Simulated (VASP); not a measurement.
# TiSi2 (Cmcm) in VASP: single point with LDA

Aim: the single point of TiSi2 with LDA.

All numbers are computed with VASP 6.6.1; they aren't measurements. Logs are shortened: lines on timing, memory, paths and dates and some standing lists are left out, and cuts for length are marked.

**1. The cell of the first run**

It takes space group Cmcm (No. 63, orthorhombic). Conventional cell: a = 3.486 Å, b = 13.259 Å, c = 3.532 Å, α = 90.00°, β = 90.00°, γ = 90.00°. Within 3.6 Å of Ti (site symmetry m2m) lie 10 Si at 2.54 to 2.77 Å and 6 Ti at 3.24 to 3.53 Å. Si (site symmetry m2m) has 6 Si at 2.37 to 3.08 Å and 6 Ti at 2.54 to 2.77 Å within 3.1 Å. Within 3.3 Å of Si (site symmetry m2m) lie 8 Si at 2.48 to 3.08 Å and 4 Ti at 2.62 to 2.63 Å.

**2. Single point, LDA**

Contents of INCAR:

```
SYSTEM = TiSi2
PREC = Accurate
ENCUT = 520
EDIFF = 1E-7
ISMEAR = 0
SIGMA = 0.1
LREAL = .FALSE.
LASPH = .TRUE.
NELM = 80
ALGO = Normal
ISIF = 2
LWAVE = .FALSE.
LCHARG = .FALSE.
GGA = CA
NBANDS = 29
```

Contents of KPOINTS:

```
Automatic mesh
0
G
  14 14 14
  0 0 0
```

Contents of POSCAR:

```
TiSi2
1.0
    1.7427936086     -6.6293954754      0.0000000000
    1.7427936086      6.6293954754      0.0000000000
    0.0000000000      0.0000000000      3.5318353977
Ti Si
2 4
Direct
    0.8974856099      0.1025143901      0.7500000000
    0.1025143901      0.8974856099      0.2500000000
    0.5598230009      0.4401769991      0.7500000000
    0.4401769991      0.5598230009      0.2500000000
    0.2495338848      0.7504661152      0.7500000000
    0.7504661152      0.2495338848      0.2500000000
```

Potentials or basis: VASP PAW LDA potentials, release 64 (Ti_sv, Si).

Run with:

```sh
> cat potpaw_LDA.64/Ti_sv/POTCAR potpaw_LDA.64/Si/POTCAR > POTCAR
> mpirun -np 1 vasp_std > vasp.out
```

OUTCAR:

```text
SYSTEM = TiSi2
   PREC = Accurate
   ENCUT = 520
   EDIFF = 1E-7
   ISMEAR = 0
   LREAL = .FALSE.
   LASPH = .TRUE.
   NELM = 80
   ISIF = 2
   GGA = CA

 ion  position               nearest neighbor table
   1  0.897  0.103  0.750-   4 2.54   4 2.54   4 2.54   4 2.54   5 2.62   5 2.62   6 2.63   6 2.63
                             3 2.77   3 2.77
   2  0.103  0.897  0.250-   3 2.54   3 2.54   3 2.54   3 2.54   6 2.62   6 2.62   5 2.63   5 2.63
                             4 2.77   4 2.77
   3  0.560  0.440  0.750-   4 2.37   4 2.37   2 2.54   2 2.54   2 2.54   2 2.54   1 2.77   1 2.77
                             5 3.06   5 3.06   6 3.08   6 3.08
   4  0.440  0.560  0.250-   3 2.37   3 2.37   1 2.54   1 2.54   1 2.54   1 2.54   2 2.77   2 2.77
                             6 3.06   6 3.06   5 3.08   5 3.08
   5  0.250  0.750  0.750-   6 2.48   6 2.48   6 2.48   6 2.48   1 2.62   1 2.62   2 2.63   2 2.63
                             3 3.06   3 3.06   4 3.08   4 3.08
   6  0.750  0.250  0.250-   5 2.48   5 2.48   5 2.48   5 2.48   2 2.62   2 2.62   1 2.63   1 2.63
                             4 3.06   4 3.06   3 3.08   3 3.08

  LATTYP: Found a base centered orthorhombic cell.
 ALAT       =     3.4855872172
 B/A-ratio  =     3.8038901696
 C/A-ratio  =     1.0132684043

  Lattice vectors:

 A1 = (   1.7427936086,  -6.6293954754,   0.0000000000)
 A2 = (   1.7427936086,   6.6293954754,   0.0000000000)
 A3 = (   0.0000000000,   0.0000000000,   3.5318353977)

Analysis of symmetry for initial positions (statically):
=====================================================================
 Subroutine PRICEL returns:
 Original cell was already a primitive cell.

 Routine SETGRP: Setting up the symmetry group for a
 base centered orthorhombic supercell.

 Subroutine GETGRP returns: Found  8 space group operations
 (whereof  4 operations were pure point group operations)
 out of a pool of  8 trial point group operations.

The static configuration has the point symmetry C_2h.
 The point group associated with its full space group is D_2h.

Analysis of symmetry for dynamics (positions and initial velocities):
=====================================================================
 Subroutine PRICEL returns:
 Original cell was already a primitive cell.

 Routine SETGRP: Setting up the symmetry group for a
 base centered orthorhombic supercell.

 Subroutine GETGRP returns: Found  8 space group operations
 (whereof  4 operations were pure point group operations)
 out of a pool of  8 trial point group operations.

The dynamic configuration has the point symmetry C_2h.
 The point group associated with its full space group is D_2h.

[... 107 lines left out ...]
   LREAL  =      F    real-space projection
   EDIFFG = 0.1E-05   stopping-criterion for IOM
   NSW    =      0    number of steps for IOM
   IBRION =     -1    ionic relax: 0-MD 1-quasi-New 2-CG
   NFREE  =      0    steps in history (QN), initial steepest desc. (CG)
   ISIF   =      2    stress and relaxation
   ISYM   =      2    0-nonsym 1-usesym 2-fastsym
   POTIM  = 0.5000    time-step for ionic-motion
   TEBEG  =    0.0;   TEEND  =   0.0 temperature during run
   PSTRESS=    0.0 pullay stress
   NELECT =      40.0000    total number of electrons
   NUPDOWN=      -1.0000    fix difference up-down
   EMIN   =  10.00;   EMAX   =-10.00  energy-range for DOS
   EFERMI =   0.00;   METHOD = LEGACY
   ISMEAR =     0;   SIGMA  =   0.10  broadening in eV -4-tet -1-fermi 0-gaus
   EFERMI_NEDOS =   21; number of points for ismear=-14 and -15
   IALGO  =     38    algorithm
   IMIX   =      4    mixing-type and parameters
     AMIX     =   0.40;   BMIX     =  1.00
     AMIX_MAG =   1.60;   BMIX_MAG =  1.00
  volume/ion in A,a.u.               =      13.60        91.79
  Fermi-wavevector in a.u.,A,eV,Ry     =   1.290758  2.439178 22.668060  1.666055
  Thomas-Fermi vector in A             =   2.422570
   LORBIT       =      0    0 simple, 1 ext, 2 COOP (PROOUT), +10 PAW based schemes
   GGA     = CA    functional components
   LHFCALC =     F    Hartree Fock is set to
   AEXX    =    0.0000 exact exchange contribution
   IVDW    =     0    specifies the selected vdW correction
   LEPSILON=     F    determine dielectric tensor
   LRPA    =     F    only Hartree local field effects (RPA)
 non-spin polarized calculation
 Gauss-broadening in eV      SIGMA  =   0.10
  energy-cutoff  :      520.00
  volume of cell :       81.61
 maximum number of plane-waves:      2237
 NGX is ok and might be reduce to    54

 number of electron      40.0000000 magnetization

 Free energy of the ion-electron system (eV)
  ---------------------------------------------------
  ext. energy  EPLUGINS =         0.00000000
  ---------------------------------------------------
  free energy    TOTEN  =       -45.01199540 eV

  energy without entropy =      -45.00453869  energy(sigma->0) =      -45.00826705

 E-fermi :  10.9649     XC(G=0): -11.9873

 val. band max:       10.9575625300   @ k =   0.3571   0.0714   0.0000
 cond. band min:      10.9666964474   @ k =  -0.3571   0.2143   0.0000
 fundamental gap:      0.0091339174
 Fermi energy:        10.9649274039

 k-point     1 :       0.0000    0.0000    0.0000
  band No.  band energies     occupation
      1     -45.0307      2.00000
      2     -45.0175      2.00000
      3     -21.7940      2.00000
      4     -21.7464      2.00000
      5     -21.7457      2.00000
      6     -21.7287      2.00000
[... 757 lines left out ...]
     28      14.1073      0.00000
     29      14.6515      0.00000

 [... further k-points ...]
[... 5 lines left out ...]
  --------------------------------------------------------------------------------------
  -------------------------------------------------------------------------------------
  Total        0.1130035      0.0897848      0.1155274      0.0000000      0.0000000      0.0000000
  in kB        2.2184635      1.7626381      2.2680108      0.0000000      0.0000000      0.0000000
  external PRESSURE =       2.0830374 kB  Pullay stress =       0.0000000 kB

 VOLUME and BASIS-vectors are now :
 -----------------------------------------------------------------------------
  energy-cutoff  :      520.00
  volume of cell :       81.61
      direct lattice vectors                 reciprocal lattice vectors
     1.742793609 -6.629395475  0.000000000     0.286895704 -0.075421658  0.000000000
     1.742793609  6.629395475  0.000000000     0.286895704  0.075421658  0.000000000
     0.000000000  0.000000000  3.531835398     0.000000000  0.000000000  0.283138903

 POSITION                                       TOTAL-FORCE (eV/Angst)
 -----------------------------------------------------------------------------------
      1.74279     -5.27018      2.64888         0.000000     -0.002238     -0.000000
      1.74279      5.27018      0.88296         0.000000      0.002238      0.000000
      1.74279     -0.79318      2.64888         0.000000      0.002379      0.000000
      1.74279      0.79318      0.88296         0.000000     -0.002379      0.000000
      1.74279      3.32088      2.64888         0.000000      0.000404      0.000000
      1.74279     -3.32088      0.88296         0.000000     -0.000404      0.000000
 -----------------------------------------------------------------------------------
    total drift:                                0.000000     -0.000000     -0.000000

  FREE ENERGIE OF THE ION-ELECTRON SYSTEM (eV)
  ---------------------------------------------------
  free  energy   TOTEN  =       -45.0119954037 eV

  energy  without entropy=      -45.0045386876  energy(sigma->0) =      -45.00826705
```

stdout:

```text
POSCAR found type information on POSCAR TiSi
 POSCAR found :  2 types and       6 ions
 scaLAPACK will be used
 LDA part: xc-table for (Slater(with rela. corr.)+CA(PZ))
 , standard interpolation
 POSCAR, INCAR and KPOINTS ok, starting setup
 FFT: planning ... GRIDC
 FFT: planning ... GRID_SOFT
 FFT: planning ... GRID
 WAVECAR not read
 entering main loop
```

Wall time 34 min (1 thread of Intel Xeon 8259CL, shared host); peak memory 0.89 GiB.

What came out:

- Free energy: -45.0120 eV
- Pressure: 0.2 GPa
- Band gap on the k mesh: zero (bands 20 and 21 overlap by 1.09 eV)

Forces on the atoms (eV/Å):
```
Ti   0.000 -0.002  0.000
Ti   0.000  0.002  0.000
Si   0.000  0.002  0.000
Si   0.000 -0.002  0.000
Si   0.000  0.000  0.000
Si   0.000  0.000  0.000
```
